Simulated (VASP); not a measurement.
Wanted: the native input for a VASP 6.6.1 run.

* Task: single point
* Functional: PBE
* Potentials or basis: VASP PAW PBE potentials, release 64 (Al, P)
* Cutoff: 500 eV
* k mesh: 4 × 4 × 3
* Occupations: gaussian, width 0.2 eV
* Spin: no spin polarisation
* Dipole correction: no
* Further INCAR settings: ALGO = Normal; EDIFF = 1e-06; NBANDS = 22

The structure of Al5P2 lies in POSCAR:

```
Al5P2
1.0
    4.9037305656     -0.5303028782     -0.2666331164
    0.4128362657      5.0188274195     -0.4772397281
   -0.3474477203      1.5097675586      5.1556543147
Al P
5 2
Direct
    0.0000000000      0.0000000000      0.5000000000
    0.0000000000      0.5000000000      0.0000000000
    0.4802341922      0.0266660534      0.2417223704
    0.5197658078      0.9733339466      0.7582776296
    0.0000000000      0.5000000000      0.5000000000
    0.0000000000      0.0000000000      0.0000000000
    0.5000000000      0.5000000000      0.0000000000
```

The cell was generated, and may not be a known phase.

One way to write it, as run:

INCAR

```
ALGO     = Normal         # electronic algorithm
EDIFF    = 1E-6           # SCF threshold, eV
ENCUT    = 500            # plane-wave cutoff, eV
GGA      = PE             # functional
GGA_COMPAT= F            
ISIF     = 2              # what is computed and relaxed
ISMEAR   = 0              # smearing method
LASPH    = T              # aspherical terms in the spheres
LCHARG   = F              # write CHGCAR
LREAL    = F              # projectors in reciprocal space
LWAVE    = F              # write WAVECAR
NBANDS   = 22             # bands
NELM     = 120            # most SCF steps
PREC     = Accurate       # precision mode
SIGMA    = 0.2            # smearing width, eV
```

KPOINTS

```
k-points
0
Gamma
  4 4 3
```

Potentials or basis: VASP PAW PBE potentials, release 64 (Al, P).

Run with:

```bash
$ cat potpaw_PBE.64/Al/POTCAR potpaw_PBE.64/P/POTCAR > POTCAR
$ mpirun -np 1 vasp_std > vasp.out
```

Results of the run:

| Quantity | Value |
| --- | --- |
| Pressure | 0.0 GPa |
| Largest force | 0.047 eV/Å |
| Band gap on the k mesh | zero (an odd number of electrons rules out a gap without spin polarisation) |

Caveat: the k points lie up to 0.40 Å⁻¹ apart, too coarse for converged energies and pressures of a metal.

Run time: 93 s on 1 thread of Intel(R) Xeon(R) Processor (Emerald Rapids), on a shared host, peak memory 0.24 GiB.
